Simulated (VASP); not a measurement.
# Fe (P6_3/mmc) in VASP: further runs, part 2 of 2

VASP 6.6.1. Earlier steps stand in the parts before.

### 4 Single point, PBE (volume scaled by 0.99)

The input, INCAR:

```
SYSTEM = Fe
ALGO     = Normal         ! electronic algorithm
EDIFF    = 1E-6           ! SCF threshold, eV
ENCUT    = 520            ! plane-wave cutoff, eV
GGA      = PE             ! functional
ISIF     = 2              ! what is computed and relaxed
ISMEAR   = -1             ! smearing method
LASPH    = .TRUE.         ! aspherical terms in the spheres
LCHARG   = .FALSE.        ! write CHGCAR
LREAL    = .FALSE.        ! projectors in reciprocal space
LWAVE    = .FALSE.        ! write WAVECAR
NBANDS   = 15             ! bands
NELM     = 60             ! most SCF steps
PREC     = Accurate       ! precision mode
SIGMA    = 0.08           ! smearing width, eV
```

The input, KPOINTS:

```
k-points
0
G
  17 17 10
  0 0 0
```

The input, POSCAR:

```
Fe
1.0
    2.4260165292      0.0000000000      0.0000000000
   -1.2130082646      2.1009919443      0.0000000000
    0.0000000000      0.0000000000      3.8290850949
Fe
2
Direct
    0.3333333333      0.6666666667      0.2500000000
    0.6666666667      0.3333333333      0.7500000000
```

Potentials or basis: VASP PAW PBE potentials, release 64 (Fe).

Command:

```
> cat potpaw_PBE.64/Fe/POTCAR > POTCAR
> mpirun -np 1 vasp_std > vasp.out
```

OUTCAR:

```text
SYSTEM = Fe
   EDIFF = 1E-6
   ENCUT = 520
   GGA = PE
   ISIF = 2
   ISMEAR = -1
   LASPH = .TRUE.
   LREAL = .FALSE.
   NELM = 60
   PREC = Accurate

 ion  position               nearest neighbor table
   1  0.333  0.667  0.250-   2 2.37   2 2.37   2 2.37   2 2.37   2 2.37   2 2.37
   2  0.667  0.333  0.750-   1 2.37   1 2.37   1 2.37   1 2.37   1 2.37   1 2.37

  LATTYP: Found a hexagonal cell.
 ALAT       =     2.4260165292
 C/A-ratio  =     1.5783425417

  Lattice vectors:

 A1 = (   2.4260165292,   0.0000000000,   0.0000000000)
 A2 = (  -1.2130082646,   2.1009919443,   0.0000000000)
 A3 = (   0.0000000000,   0.0000000000,   3.8290850949)

Analysis of symmetry for initial positions (statically):
=====================================================================
 Subroutine PRICEL returns:
 Original cell was already a primitive cell.

 Routine SETGRP: Setting up the symmetry group for a
 hexagonal supercell.

 Subroutine GETGRP returns: Found 24 space group operations
 (whereof 12 operations were pure point group operations)
 out of a pool of 24 trial point group operations.

The static configuration has the point symmetry D_3d.
 The point group associated with its full space group is D_6h.

Analysis of symmetry for dynamics (positions and initial velocities):
=====================================================================
 Subroutine PRICEL returns:
 Original cell was already a primitive cell.

 Routine SETGRP: Setting up the symmetry group for a
 hexagonal supercell.

 Subroutine GETGRP returns: Found 24 space group operations
 (whereof 12 operations were pure point group operations)
 out of a pool of 24 trial point group operations.

The dynamic configuration has the point symmetry D_3d.
 The point group associated with its full space group is D_6h.

 Subroutine INISYM returns: Found 24 space group operations
 (whereof 12 operations are pure point group operations),
[... 122 lines left out ...]
   LHFCALC =     F    Hartree Fock is set to
   AEXX    =    0.0000 exact exchange contribution
   IVDW    =     0    specifies the selected vdW correction
   LEPSILON=     F    determine dielectric tensor
   LRPA    =     F    only Hartree local field effects (RPA)
 non-spin polarized calculation
  energy-cutoff  :      520.00
  volume of cell :       19.52
 maximum number of plane-waves:       543
 NGX is ok and might be reduce to    18
   NGX =  9   NGY =  9   NGZ = 15

 number of electron      15.9999997 magnetization

 Free energy of the ion-electron system (eV)
  ---------------------------------------------------
  ext. energy  EPLUGINS =         0.00000000
  ---------------------------------------------------
  free energy    TOTEN  =       -16.29958574 eV

  energy without entropy =      -16.24685931  energy(sigma->0) =      -16.27322252

 E-fermi :   7.4143     XC(G=0): -14.0468

 val. band max:        7.4112402890   @ k =   0.2941  -0.0000   0.2000
 cond. band min:       7.4157028737   @ k =   0.2941  -0.0000   0.0000
 fundamental gap:      0.0044625847
 Fermi energy:         7.4143354441

 k-point     1 :       0.0000    0.0000    0.0000
  band No.  band energies     occupation
      1      -1.7573      2.00000
      2       2.2149      2.00000
      3       5.6503      2.00000
      4       5.6503      2.00000
      5       5.8023      2.00000
      6       6.1512      2.00000
      7       6.1512      2.00000
      8       6.5053      1.99998
      9       6.5053      1.99998
     10       7.9921      0.00146
     11       8.1678      0.00016
     12       8.1678      0.00016
     13      16.6586      0.00000
     14      29.6362      0.00000
[... 401 lines left out ...]
      2       3.5466      2.00000
      3       3.8852      2.00000
      4       4.0698      2.00000
      5       5.3985      2.00000
      6       5.8210      2.00000
      7       6.2313      2.00000
      8       6.9188      1.99593
      9       7.5275      0.39121
     10       8.0887      0.00044
     11       8.3969      0.00001
     12      15.0487      0.00000
     13      17.0593      0.00000
     14      21.2480      0.00000
     15      22.0890      0.00000

 [... further k-points ...]

------------------------ aborting loop because EDIFF is reached ----------------------------------------

  FORCE on cell =-STRESS in cart. coord.  units (eV):
  Direction    XX          YY          ZZ          XY          YZ          ZX
  --------------------------------------------------------------------------------------
  -------------------------------------------------------------------------------------
  Total        1.6019425      1.6019425      1.7595683      0.0000000      0.0000000      0.0000000
  in kB      131.5056277    131.5056277    144.4453421      0.0000000      0.0000000      0.0000000
  external PRESSURE =     135.8188658 kB  Pullay stress =       0.0000000 kB

 VOLUME and BASIS-vectors are now :
 -----------------------------------------------------------------------------
  energy-cutoff  :      520.00
  volume of cell :       19.52
      direct lattice vectors                 reciprocal lattice vectors
     2.426016529  0.000000000  0.000000000     0.412198346  0.237982826  0.000000000
    -1.213008265  2.100991944  0.000000000     0.000000000  0.475965652  0.000000000
     0.000000000  0.000000000  3.829085095     0.000000000  0.000000000  0.261158991

 POSITION                                       TOTAL-FORCE (eV/Angst)
 -----------------------------------------------------------------------------------
     -0.00000      1.40066      0.95727         0.000000      0.000000      0.000000
      1.21301      0.70033      2.87181        -0.000000     -0.000000      0.000000
 -----------------------------------------------------------------------------------
    total drift:                                0.000000     -0.000000     -0.000000

  FREE ENERGIE OF THE ION-ELECTRON SYSTEM (eV)
  ---------------------------------------------------
  free  energy   TOTEN  =       -16.2995857351 eV

  energy  without entropy=      -16.2468593083  energy(sigma->0) =      -16.27322252
```

Run time: 28 s. Hardware: 1 thread of Intel Xeon Platinum 8488C (Sapphire Rapids), shared host; peak memory 0.16 GiB.

What came out:

```
Free energy            : -16.2996 eV
Pressure               : 13.6 GPa
Band gap on the k mesh : zero (band 8 reaches 8.30 eV, above the bottom of band 9 at 6.36 eV)
```

Caveat: the run has no spin polarisation. Spin polarisation is off, so any magnetic state and its effect on volume and gap are missing.

### 5 Single point, PBE (volume scaled by 1.01)

The input, INCAR:

```
PREC = Accurate
ENCUT = 520
EDIFF = 1E-6
ISMEAR = -1
SIGMA = 0.08
LREAL = F
LASPH = T
NELM = 60
ALGO = Normal
ISIF = 2
LWAVE = F
LCHARG = F
GGA = PE
NBANDS = 15
```

The input, KPOINTS:

```
regular mesh
0
Gamma
  17 17 10
```

The input, POSCAR:

```
Fe
1.0
    2.4422445470      0.0000000000      0.0000000000
   -1.2211222735      2.1150458200      0.0000000000
    0.0000000000      0.0000000000      3.8546984657
Fe
2
Direct
    0.3333333333      0.6666666667      0.2500000000
    0.6666666667      0.3333333333      0.7500000000
```

Command:

```
> cat potpaw_PBE.64/Fe/POTCAR > POTCAR
> mpirun -np 1 vasp_std > vasp.out
```

It took 30 s on 1 thread of Intel Xeon Platinum 8488C (Sapphire Rapids), shared host; peak memory 0.16 GiB.

The run converged. Its results:

```yaml
Free_energy: -16.3246 eV
Pressure: 6.9 GPa
Band_gap_on_the_k_mesh: zero (band 8 reaches 8.04 eV, above the bottom of band 9 at 6.16 eV)
```

Stress tensor (GPa, compression positive):
```
6.57 0.00 0.00
0.00 6.57 0.00
0.00 0.00 7.56
```

Levels at points of the mesh, in eV from the Fermi level:
```csv
k point,band 4,band 5,band 6,band 7,band 8,band 9,band 10,band 11,band 12,band 13
"(0.00, 0.00, 0.00)",-1.71,-1.56,-1.23,-1.23,-0.88,-0.88,0.57,0.73,0.73,9.03
"(0.00, 0.00, 0.50)",-2.13,-1.84,-1.84,-1.84,-1.84,0.33,0.33,0.33,0.33,17.48
```

Caveat: the run has no spin polarisation. Spin polarisation is off, so any magnetic state and its effect on volume and gap are missing.

### 6 The runs side by side

```csv
cell,gap on the mesh (eV),pressure (GPa)
"a = 2.384, b = 2.384, c = 3.764 Å, angles 90.0, 90.0, 120.0°, 2 atoms",none,33.9
"a = 2.401, b = 2.401, c = 3.790 Å, angles 90.0, 90.0, 120.0°, 2 atoms",none,25.1
"a = 2.426, b = 2.426, c = 3.829 Å, angles 90.0, 90.0, 120.0°, 2 atoms",none,13.6
"a = 2.442, b = 2.442, c = 3.855 Å, angles 90.0, 90.0, 120.0°, 2 atoms",none,6.9
```

Alike in all rows: task single point; level PBE; potentials or basis VASP PAW PBE potentials, release 64 (Fe); no spin polarisation; k mesh 17 × 17 × 10; cutoff (eV) 520; smearing fermi-dirac 0.08 eV.

Caveats: the run has no spin polarisation.

Absolute energies hang on the potentials; compare differences alone.
